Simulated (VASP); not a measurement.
Here is a VASP 6.6.1 calculation.

Contents of INCAR:

```
  PREC = Accurate
  ENCUT = 500
  EDIFF = 1E-6
  ISMEAR = -1
  SIGMA = 0.1
  LREAL = F
  LASPH = T
  NELM = 200
  ALGO = Normal
  ISIF = 2
  LWAVE = F
  LCHARG = F
  ISPIN = 2
  MAGMOM = 1 0 0
  LORBIT = 11
  NUPDOWN = 1.0
  LMAXMIX = 4
  GGA = VW
  NBANDS = 22
  GGA_COMPAT = F
```

File KPOINTS:

```
Automatic mesh
0
Gamma
  9 9 5
```

The input POSCAR:

```
TaS2
1.0
    3.3500000000      0.0000000000      0.0000000000
   -1.6750000000      2.9011851027      0.0000000000
    0.0000000000      0.0000000000      5.8600000000
Ta S
1 2
Direct
    0.0000000000      0.0000000000      0.0000000000
    0.6666666667      0.3333333333      0.7500000000
    0.3333333333      0.6666666667      0.2500000000
```

Potentials or basis: VASP PAW PBE potentials, release 64 (Ta_pv, S).

Run with:

```console
$ cat potpaw_PBE.64/Ta_pv/POTCAR potpaw_PBE.64/S/POTCAR > POTCAR
$ mpirun -np 1 vasp_std > vasp.out
```

(1) What does it give for the pressure?

(2) What does it give for the largest force?

Results:

(1) 3.0 GPa.

(2) 0.722 eV/Å.

Caveat: the PAW data sets were made with another functional, which shifts forces and pressure a little; the total moment is fixed, so each spin has its own Fermi level.

Timing: the SVWN5 single point behind this (3 atoms in its input) needed 2.4 min on one MPI rank of AMD EPYC 7R13. The host was shared with other jobs, which can slow a run.
